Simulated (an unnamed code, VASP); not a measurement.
# Two plane-wave programs on Hf3SiMo

INCAR

```
SYSTEM = Hf3SiMo
ALGO = Normal ; EDIFF = 1E-6
ENCUT = 520 ; GGA = PE
ISIF = 2 ; ISMEAR = 0
LASPH = .True. ; LCHARG = .False.
LREAL = .False. ; LWAVE = .False.
NBANDS = 32 ; NELM = 80
PREC = Accurate ; SIGMA = 0.1
```

The input KPOINTS:

```
k-points
0
Gamma
  4 4 4
  0 0 0
```

File POSCAR:

```
Hf3SiMo
1.0
    4.0148162600      0.0000000000      0.0000000000
    0.0000000000      5.2137631900      0.0000000000
    0.0000000000      0.0000000000      5.2527532600
Hf Si Mo
3 1 1
Direct
    0.5000000000      0.2602399200      0.0000000000
    0.5000000000      0.7397600800      0.0000000000
    0.0000000000      0.0000000000      0.0000000000
    0.5000000000      0.0000000000      0.5000000000
    0.0000000000      0.0000000000      0.5000000000
```

Input for the unnamed code:

```yaml
crystal:
  lattice:
    - [4.01481626, 0.0, 0.0]
    - [0.0, 5.21376319, 0.0]
    - [0.0, 0.0, 5.25275326]
  atoms:
    - { symbol: Hf, position: [0.5, 0.26023992, 0.0] }
    - { symbol: Hf, position: [0.5, 0.73976008, 0.0] }
    - { symbol: Hf, position: [0.0, 0.0, 0.0] }
    - { symbol: Si, position: [0.5, 0.0, 0.5] }
    - { symbol: Mo, position: [0.0, 0.0, 0.5] }
basis:
  ecutwfc: 420
kpoints:
  mp_grid: { grid: [4, 4, 4] }
hamiltonian:
  xc: pbe
scf:
  occupations: { method: gaussian, width: 0.1 }
  lower_state_search: "off"
output:
  forces: true
  stress: true
  eigenvalues: true
```

Alike in both runs: task single point; functional PBE; k mesh 4 × 4 × 4; occupations gaussian, width 0.1 eV; no spin polarisation.

|  | VASP | unnamed code |
| --- | --- | --- |
| version | VASP 6.6.1 | unnamed code |
| potentials or method | VASP PAW PBE potentials, release 64 (Hf_pv, Si, Mo_sv) | scalar-relativistic, plane waves, PAW |
| plane-wave cutoff (eV) | 520 | 420 |
| valence electrons in the cell | 48 | 96 |

The unnamed code gave:

```
gap on the k mesh at the Fermi level (eV) : none
rms of the force components (eV/Å)        : 0.677
```

Q: What did VASP give for the same quantities?

A: gap on the k mesh at the Fermi level (eV): none; rms of the force components (eV/Å): 0.649.

Atom by atom the forces differ by 0.028 eV/Å (rms over components). A gap of «none» marks a metal or a gap that the smearing closes. With one functional, cell and mesh, what is left measures potentials, basis and numerics. VASP's potentials hold 48 valence electrons a cell and the unnamed code's 96, so a difference there can come from the potentials and not from the codes.

The k mesh is coarse, so the values compare programs but aren't converged. Spin-orbit coupling is off throughout.

Time and hardware:

|  | unnamed code | VASP |
| --- | --- | --- |
| wall time | 9.6 s | not given |
| run on | 1 thread | 1 core |
| processor | Arm Neoverse V2 | AMD EPYC 9R45 (Zen 5) |
| launch command | `dft run input.yaml --threads 1 --pin off --max-ram 2560MiB --backend cpu --events-out ev --progress --plain --runs-dir out` | `mpirun -np 1 vasp_std > vasp.out` |

Each time is that of a single run on a host shared with other jobs, which can slow it. A time includes anything else that the run computed. The unnamed code was a development build. These times show the scale of the cost.
